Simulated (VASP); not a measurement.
# TiO (F-43m) in VASP: single point with PBE

Aim: the single point of TiO with PBE.

All numbers are computed with VASP 6.6.1; they aren't measurements. Logs are shortened: lines on timing, memory, paths and dates and some standing lists are left out, and cuts for length are marked.

## (1) The cell of the first run

Symmetry: F-43m, No. 216, cubic system. The conventional cell has a = 4.889 Å, b = 4.889 Å, c = 4.889 Å, α = 90.00°, β = 90.00°, γ = 90.00°. Within 2.8 Å of Ti (site symmetry -43m) lie 4 O at 2.12 Å. O (site symmetry -43m) has 4 Ti at 2.12 Å within 2.8 Å.

## (2) Single point, PBE, collinear spin

INCAR reads:

```
SYSTEM = TiO
ALGO = Normal
EDIFF = 1E-6
ENCUT = 600
GGA = PE
GGA_COMPAT = .FALSE.
ISIF = 2
ISMEAR = 0
ISPIN = 2
LASPH = .TRUE.
LCHARG = .FALSE.
LMAXMIX = 4
LORBIT = 11
LREAL = .FALSE.
LWAVE = .FALSE.
MAGMOM = 2 0
NBANDS = 20
NELM = 200
PREC = Accurate
SIGMA = 0.0137
```

KPOINTS reads:

```
k-points
0
G
  8 8 8
  0 0 0
```

POSCAR reads:

```
TiO
1.0
    0.0000000000      2.4444025600      2.4444025600
    2.4444025600      0.0000000000      2.4444025600
    2.4444025600      2.4444025600      0.0000000000
Ti O
1 1
Direct
    0.0000000000      0.0000000000      0.0000000000
    0.2500000000      0.2500000000      0.2500000000
```

Potentials or basis: VASP PAW PBE potentials, release 64 (Ti_sv, O).

Started as:

```bash
$ cat potpaw_PBE.64/Ti_sv/POTCAR potpaw_PBE.64/O/POTCAR > POTCAR
$ mpirun -np 1 vasp_std > vasp.out
```

OUTCAR:

```text
SYSTEM = TiO
   EDIFF = 1E-6
   ENCUT = 600
   GGA = PE
   ISIF = 2
   ISMEAR = 0
   ISPIN = 2
   LASPH = .TRUE.
   LORBIT = 11
   LREAL = .FALSE.
   NELM = 200
   PREC = Accurate

 ion  position               nearest neighbor table
   1  0.000  0.000  0.000-   2 2.12   2 2.12   2 2.12   2 2.12
   2  0.250  0.250  0.250-   1 2.12   1 2.12   1 2.12   1 2.12

  LATTYP: Found a face centered cubic cell.
 ALAT       =     4.8888051200

  Lattice vectors:

 A1 = (   0.0000000000,   2.4444025600,   2.4444025600)
 A2 = (   2.4444025600,   0.0000000000,   2.4444025600)
 A3 = (   2.4444025600,   2.4444025600,   0.0000000000)

Analysis of symmetry for initial positions (statically):
=====================================================================
 Subroutine PRICEL returns:
 Original cell was already a primitive cell.

 Routine SETGRP: Setting up the symmetry group for a
 face centered cubic supercell.

 Subroutine GETGRP returns: Found 24 space group operations
 (whereof 24 operations were pure point group operations)
 out of a pool of 48 trial point group operations.

The static configuration has the point symmetry T_d .

Analysis of symmetry for dynamics (positions and initial velocities):
=====================================================================
 Subroutine PRICEL returns:
 Original cell was already a primitive cell.

 Routine SETGRP: Setting up the symmetry group for a
 face centered cubic supercell.

 Subroutine GETGRP returns: Found 24 space group operations
 (whereof 24 operations were pure point group operations)
 out of a pool of 48 trial point group operations.

The dynamic configuration has the point symmetry T_d .

Analysis of structural, dynamic, and magnetic symmetry:
=====================================================================
 Subroutine PRICEL returns:
 Original cell was already a primitive cell.

 Routine SETGRP: Setting up the symmetry group for a
 face centered cubic supercell.

 Subroutine GETGRP returns: Found 24 space group operations
 (whereof 24 operations were pure point group operations)
 out of a pool of 48 trial point group operations.

The overall configuration has the point symmetry T_d .

 Subroutine INISYM returns: Found 24 space group operations
 (whereof 24 operations are pure point group operations),
 and found     1 'primitive' translations

----------------------------------------------------------------------------------------

                                     Primitive cell

  volume of cell :      29.2111

  direct lattice vectors                    reciprocal lattice vectors
     0.000000000  2.444402560  2.444402560    -0.204548959  0.204548959  0.204548959
     2.444402560  0.000000000  2.444402560     0.204548959 -0.204548959  0.204548959
     2.444402560  2.444402560  0.000000000     0.204548959  0.204548959 -0.204548959

  length of vectors
     3.456907252  3.456907252  3.456907252     0.354289190  0.354289190  0.354289190

  position of ions in fractional coordinates (direct lattice)
     0.000000000  0.000000000  0.000000000
     0.250000000  0.250000000  0.250000000

  ion indices of the primitive-cell ions
   primitive index   ion index
                 1           1
                 2           2

----------------------------------------------------------------------------------------

 KPOINTS: k-points

Automatic generation of k-mesh.
 Grid dimensions read from file:
 generate k-points for:    8    8    8

 Generating k-lattice:

  Cartesian coordinates                     Fractional coordinates (reciprocal lattice)
    -0.025568620  0.025568620  0.025568620     0.125000000  0.000000000  0.000000000
     0.025568620 -0.025568620  0.025568620     0.000000000  0.125000000  0.000000000
     0.025568620  0.025568620 -0.025568620     0.000000000  0.000000000  0.125000000

  Length of vectors
     0.044286149  0.044286149  0.044286149

  Shift w.r.t. Gamma in fractional coordinates (k-lattice)
     0.000000000  0.000000000  0.000000000

 Subroutine IBZKPT returns following result:
 ===========================================

 Found     29 irreducible k-points:

 Following reciprocal coordinates:
            Coordinates               Weight
  0.000000  0.000000  0.000000      1.000000
  0.125000  0.000000  0.000000      8.000000
  0.250000  0.000000  0.000000      8.000000
  0.375000  0.000000  0.000000      8.000000
  0.500000  0.000000  0.000000      4.000000
  0.125000  0.125000  0.000000      6.000000
[... 16 lines left out ...]
  0.500000  0.250000  0.125000     48.000000
 -0.375000  0.250000  0.125000     24.000000
 [... further k-points ...]
   k-points           NKPTS =     29   k-points in BZ     NKDIM =     29   number of bands    NBANDS=     20
   number of dos      NEDOS =    301   number of ions     NIONS =      2
   total plane-waves  NPLWV =  21952
   dimension x,y,z NGX =    28 NGY =   28 NGZ =   28
   dimension x,y,z NGXF=    56 NGYF=   56 NGZF=   56
   ions per type =               1   1
   NGX,Y,Z   is equivalent  to a cutoff of  13.47, 13.47, 13.47 a.u.
   NGXF,Y,Z  is equivalent  to a cutoff of  26.93, 26.93, 26.93 a.u.
 SYSTEM =  TiO
   PREC   = accura    normal or accurate (medium, high low for compatibility)
   ISTART =      0    job   : 0-new  1-cont  2-samecut
   ICHARG =      2    charge: 1-file 2-atom 10-const
   ISPIN  =      2    spin polarized calculation?
   LNONCOLLINEAR =      F non collinear calculations
   LSORBIT =      F    spin-orbit coupling
   LASPH  =      T    aspherical Exc in radial PAW
   ENCUT  =  600.0 eV  44.10 Ry    6.64 a.u.   6.90  6.90  6.90*2*pi/ulx,y,z
   NELM   =    200;   NELMIN=  2; NELMDL= -5     # of ELM steps
   EDIFF  = 0.1E-05   stopping-criterion for ELM
   LREAL  =      F    real-space projection
   EDIFFG = 0.1E-04   stopping-criterion for IOM
   NSW    =      0    number of steps for IOM
   IBRION =     -1    ionic relax: 0-MD 1-quasi-New 2-CG
   NFREE  =      0    steps in history (QN), initial steepest desc. (CG)
   ISIF   =      2    stress and relaxation
   ISYM   =      2    0-nonsym 1-usesym 2-fastsym
   POTIM  = 0.5000    time-step for ionic-motion
   TEBEG  =    0.0;   TEEND  =   0.0 temperature during run
   PSTRESS=    0.0 pullay stress
   NELECT =      18.0000    total number of electrons
   NUPDOWN=      -1.0000    fix difference up-down
   EMIN   =  10.00;   EMAX   =-10.00  energy-range for DOS
   EFERMI =   0.00;   METHOD = LEGACY
   ISMEAR =     0;   SIGMA  =   0.01  broadening in eV -4-tet -1-fermi 0-gaus
   EFERMI_NEDOS =   21; number of points for ismear=-14 and -15
   IALGO  =     38    algorithm
   IMIX   =      4    mixing-type and parameters
     AMIX     =   0.40;   BMIX     =  1.00
     AMIX_MAG =   1.60;   BMIX_MAG =  1.00
  volume/ion in A,a.u.               =      14.61        98.56
  Fermi-wavevector in a.u.,A,eV,Ry     =   1.393102  2.632581 26.405281  1.940733
  Thomas-Fermi vector in A             =   2.516781
   LORBIT       =     11    0 simple, 1 ext, 2 COOP (PROOUT), +10 PAW based schemes
   GGA     = PE    functional components
   LHFCALC =     F    Hartree Fock is set to
   AEXX    =    0.0000 exact exchange contribution
   IVDW    =     0    specifies the selected vdW correction
   LEPSILON=     F    determine dielectric tensor
   LRPA    =     F    only Hartree local field effects (RPA)
 spin polarized calculation
 Gauss-broadening in eV      SIGMA  =   0.01
  energy-cutoff  :      600.00
  volume of cell :       29.21
 maximum number of plane-waves:       992
   NGX = 13   NGY = 13   NGZ = 13

 number of electron      18.0000000 magnetization       0.5008078

 Free energy of the ion-electron system (eV)
  ---------------------------------------------------
  ext. energy  EPLUGINS =         0.00000000
  ---------------------------------------------------
  free energy    TOTEN  =       -16.87059094 eV

  energy without entropy =      -16.87022692  energy(sigma->0) =      -16.87040893

 E-fermi :   6.8013     XC(G=0): -10.5029

 val. band max:        6.8012770629   @ k =   0.5000   0.2500   0.1250
 cond. band min:       6.8436496621   @ k =  -0.3750   0.2500   0.1250
 fundamental gap:      0.0423725992
 Fermi energy:         6.8012914905

 spin component 1

 k-point     1 :       0.0000    0.0000    0.0000
  band No.  band energies     occupation
      1     -51.5049      1.00000
      2     -27.6900      1.00000
      3     -27.6900      1.00000
      4     -27.6900      1.00000
      5     -13.5174      1.00000
      6       0.6149      1.00000
[... 12 lines left out ...]
     19      23.9822      0.00000
     20      23.9822      0.00000
[... 507 lines left out ...]
 k-point    24 :      -0.3750    0.2500    0.1250
  band No.  band energies     occupation
      1     -51.4862      1.00000
      2     -27.8455      1.00000
      3     -27.7530      1.00000
      4     -27.7239      1.00000
      5     -13.0752      1.00000
      6       0.2340      1.00000
[... 12 lines left out ...]
     19      24.7571      0.00000
     20      26.8474      0.00000

 [... further k-points ...]

 spin component 2

 k-point     1 :       0.0000    0.0000    0.0000
  band No.  band energies     occupation
      1     -51.0979      1.00000
      2     -27.2820      1.00000
      3     -27.2820      1.00000
      4     -27.2820      1.00000
      5     -13.4973      1.00000
      6       0.6808      1.00000
[... 12 lines left out ...]
     19      24.1886      0.00000
     20      24.1886      0.00000
[... 507 lines left out ...]
 k-point    24 :      -0.3750    0.2500    0.1250
  band No.  band energies     occupation
      1     -51.0789      1.00000
      2     -27.4424      1.00000
      3     -27.3465      1.00000
      4     -27.3166      1.00000
      5     -13.0590      1.00000
      6       0.3190      1.00000
[... 12 lines left out ...]
     19      25.0549      0.00000
     20      27.0698      0.00000

 [... further k-points ...]

------------------------ aborting loop because EDIFF is reached ----------------------------------------

  FORCE on cell =-STRESS in cart. coord.  units (eV):
  Direction    XX          YY          ZZ          XY          YZ          ZX
  --------------------------------------------------------------------------------------
  -------------------------------------------------------------------------------------
  Total       -3.4312718     -3.4312718     -3.4312718      0.0000000     -0.0000000      0.0000000
  in kB     -188.1990899   -188.1990899   -188.1990899      0.0000000     -0.0000000      0.0000000
  external PRESSURE =    -188.1990899 kB  Pullay stress =       0.0000000 kB

 VOLUME and BASIS-vectors are now :
 -----------------------------------------------------------------------------
  energy-cutoff  :      600.00
  volume of cell :       29.21
      direct lattice vectors                 reciprocal lattice vectors
     0.000000000  2.444402560  2.444402560    -0.204548959  0.204548959  0.204548959
     2.444402560  0.000000000  2.444402560     0.204548959 -0.204548959  0.204548959
     2.444402560  2.444402560  0.000000000     0.204548959  0.204548959 -0.204548959

 POSITION                                       TOTAL-FORCE (eV/Angst)
 -----------------------------------------------------------------------------------
      0.00000      0.00000      0.00000         0.000000      0.000000      0.000000
      1.22220      1.22220      1.22220        -0.000000     -0.000000     -0.000000
 -----------------------------------------------------------------------------------
    total drift:                                0.000000      0.000000      0.000000

  FREE ENERGIE OF THE ION-ELECTRON SYSTEM (eV)
  ---------------------------------------------------
  free  energy   TOTEN  =       -16.8705909398 eV

  energy  without entropy=      -16.8702269205  energy(sigma->0) =      -16.87040893

 total charge

# of ion       s       p       d       tot
------------------------------------------
    1        2.136   6.106   1.843  10.086
    2        1.557   3.421   0.000   4.978
--------------------------------------------------
tot          3.694   9.527   1.843  15.064

 magnetization (x)

# of ion       s       p       d       tot
------------------------------------------
    1        0.005   0.003   0.392   0.400
    2        0.002  -0.003   0.000  -0.001
--------------------------------------------------
tot          0.007  -0.000   0.392   0.399
```

Run time: 53 s. Hardware: 1 thread of AMD EPYC 7R43 (Zen 3), shared host; peak memory 0.15 GiB.

What came out:

| Quantity | Value |
| --- | --- |
| Free energy | -16.8706 eV |
| Pressure | -18.8 GPa |
| Net moment | 0.50 μB per cell |
| Site moments | Ti +0.40; O -0.00 μB |
| Valence electrons inside the program's atomic spheres | Ti 10.09; O 4.98 |

Caveat: the cell stands under tension; semilocal functionals often make such compounds metallic where correlation or magnetic order opens a gap, which also shifts bond lengths.
